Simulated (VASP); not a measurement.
AlCo: single point with PBEsol

Crystal: AlCo.

```
Al Co
1.0
     2.90399    0.00000    0.00000
     0.00000    2.90399    0.00000
     0.00000    0.00000    2.90399
Al Co
1 1
Direct
  0.00000 0.00000 0.00000
  0.50000 0.50000 0.50000
```

This cell differs from its parent crystal: strain +0.030 along x and y, +0.030 along z.

| Property | Result |
| --- | --- |
| Program | VASP 6.6.1 |
| Task | single point |
| Functional | PBEsol |
| Potentials or basis | VASP PAW PBE potentials, release 64 (Al, Co) |
| Cutoff | 520 eV |
| k mesh | 16 × 16 × 16 |
| Occupations | gaussian, width 0.15 eV |
| Spin | no spin polarisation |
| Dipole correction | no |
| Further INCAR settings | ALGO = Normal; EDIFF = 1e-06; NBANDS = 13 |

```
Pressure               : -13.6 GPa
Band gap on the k mesh : zero (bands 6 and 7 overlap by 2.61 eV)
```

Levels at points of the mesh, in eV from the Fermi level:
| k point | band 4 | band 5 | band 6 | band 7 | band 8 | band 9 |
| --- | --- | --- | --- | --- | --- | --- |
| (0.00, 0.00, 0.00) | -0.73 | -0.73 | -0.73 | 5.71 | 5.71 | 5.71 |
| (0.50, 0.00, 0.00) | -1.55 | -1.55 | -0.63 | 0.16 | 8.36 | 10.29 |
| (0.50, 0.50, 0.00) | -2.53 | -1.34 | -1.34 | -0.22 | 2.25 | 3.20 |
| (0.50, 0.50, 0.50) | -0.19 | -0.19 | 2.39 | 2.39 | 2.39 | 3.66 |

Wall time 41 s on 1 thread of Intel Xeon 8259CL (shared host), peak memory 0.18 GiB.

Caveat: the cell differs from its parent crystal (strain +0.030 along x and y, +0.030 along z); the cell stands under tension; the PAW data sets were made with another functional, which shifts forces and pressure a little; the run has no spin polarisation. Spin polarisation is off, so any magnetic state and its effect on volume and gap are missing.
